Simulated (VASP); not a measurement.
Write the native input for VASP 6.6.1 that does the following.

- Task: single point
- Functional: PBE
- Potentials or basis: VASP PAW PBE potentials, release 64 (Ta_pv, Te)
- Cutoff: 500 eV
- k mesh: 7 × 7 × 7
- Occupations: gaussian, width 0.02 eV
- Spin: no spin polarisation
- Dipole correction: no
- Further INCAR settings: ALGO = Normal; EDIFF = 1e-06; NBANDS = 16

The structure of TaTe lies in POSCAR:

```
TaTe
1.0
    3.6169455900      0.0000000000      0.0000000000
    0.0000000000      3.6169455900      0.0000000000
    0.0000000000      0.0000000000      3.6169455900
Ta Te
1 1
Direct
    0.0000000000      0.0000000000      0.0000000000
    0.5000000000      0.5000000000      0.5000000000
```

One way to write it, as run:

INCAR

```
PREC = Accurate ; ENCUT = 500
EDIFF = 1E-6 ; ISMEAR = 0
SIGMA = 0.02 ; LREAL = False
LASPH = True ; NELM = 120
ALGO = Normal ; ISIF = 2
LWAVE = False ; LCHARG = True
GGA = PE ; LELF = True
LVHAR = True ; NBANDS = 16
GGA_COMPAT = False
```

KPOINTS

```
regular mesh
0
Gamma
  7 7 7
```

Potentials or basis: VASP PAW PBE potentials, release 64 (Ta_pv, Te).

Launch:

```bash
$ cat potpaw_PBE.64/Ta_pv/POTCAR potpaw_PBE.64/Te/POTCAR > POTCAR
$ mpirun -np 1 vasp_std > vasp.out
```

It gave:

```yaml
Pressure: -16.6 GPa
Band_gap_on_the_k_mesh: zero (an odd number of electrons rules out a gap without spin polarisation)
```

Caveat: the cell stands under tension; spin-orbit coupling is left out, which moves the levels of the heavy elements.

Wall time 24 s on 1 thread of Intel Xeon 8259CL (shared host), peak memory 0.16 GiB.
